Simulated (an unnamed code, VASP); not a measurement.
# SO2 in VASP and in the unnamed code

```xyz
3
Lattice="14.0000 0.0000 0.0000 0.0000 14.5000 0.0000 0.0000 0.0000 15.0000" Properties=species:S:1:pos:R:3 pbc="T T T"
O     5.9147    6.9175    7.5046
O     8.0853    7.7680    7.5131
S     7.2184    6.7320    7.4869
```

Alike in both runs: task relaxation of the atoms; functional PBE; dispersion D3(BJ); k mesh 1 × 1 × 1; occupations gaussian, width 0.005 eV; no spin polarisation.

```csv
,VASP,unnamed code
version,VASP 6.6.1,unnamed code
potentials or method,"VASP PAW PBE potentials, release 64 (O, S)","scalar-relativistic, plane waves, PAW"
plane-wave cutoff (eV),520,420
valence electrons in the cell,18,18
```

The unnamed code gave:

```
gap on the k mesh at the Fermi level, each at its own relaxed structure (eV) : 3.51
```

Task: Estimate VASP's values.

Result: gap on the k mesh at the Fermi level, each at its own relaxed structure (eV): 3.54.

Run times:

- unnamed code: 20 s of wall time on 4 threads of an Arm Neoverse V1, started by `dft run input.yaml --threads 4 --pin off --max-ram 11264MiB --backend cpu --events-out ev --progress --plain --runs-dir out`.

Each run was timed once on a host shared with other jobs, which can slow it. The unnamed code's time covers its whole relaxation, of 6 steps. The unnamed code was a development build. These times show the scale of the cost.
